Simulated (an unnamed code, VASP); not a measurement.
One calculation of NaS3, two programs

```
Na S
1.0
     4.92093    0.00000    0.00000
    -2.46046    4.26165    0.00000
     0.00000    0.00000    4.73000
Na S
1 3
Cartesian
  0.0000 0.0000 2.3650
  2.4605 0.0000 2.3650
  -1.2302 2.1308 2.3650
  1.2302 2.1308 2.3650
```

Alike in both runs: task single point; functional PBE; k mesh 6 × 6 × 4; occupations gaussian, width 0.1 eV; no spin polarisation.

|  | VASP | unnamed code |
| --- | --- | --- |
| version | VASP 6.6.1 | unnamed code |
| potentials or method | VASP PAW PBE potentials, release 64 (Na_pv, S) | scalar-relativistic, plane waves, PAW |
| plane-wave cutoff (eV) | 520 | 420 |
| valence electrons in the cell | 25 | 27 |

```tsv
	VASP	unnamed code	unnamed code less VASP
gap on the k mesh at the Fermi level (eV)	none	none	-
pressure (GPa)	7.7	7.8	+0.04
traceless stress, the component that is largest in VASP (GPa)	-7.54	-7.55	-0.010
```

A gap of «none» marks a metal or a gap that the smearing closes. VASP's potentials hold 25 valence electrons a cell and the unnamed code's 27, so a difference there can come from the potentials and not from the codes.

Run times:

|  | VASP | unnamed code |
| --- | --- | --- |
| wall time | not given | 2 s |
| run on | 1 core | 1 thread |
| processor | Intel Xeon Platinum 8488C (Sapphire Rapids) | Arm Neoverse V2 |
| launch command | `mpirun -np 1 vasp_std > vasp.out` | `dft run input.yaml --threads 1 --pin off --max-ram 2048MiB --backend cpu --events-out ev --progress --plain --runs-dir out` |

Each run was timed once on a shared host, so it is rough. A run may also have computed things that aren't shown. The unnamed code was a development build. These times show the scale of the cost.
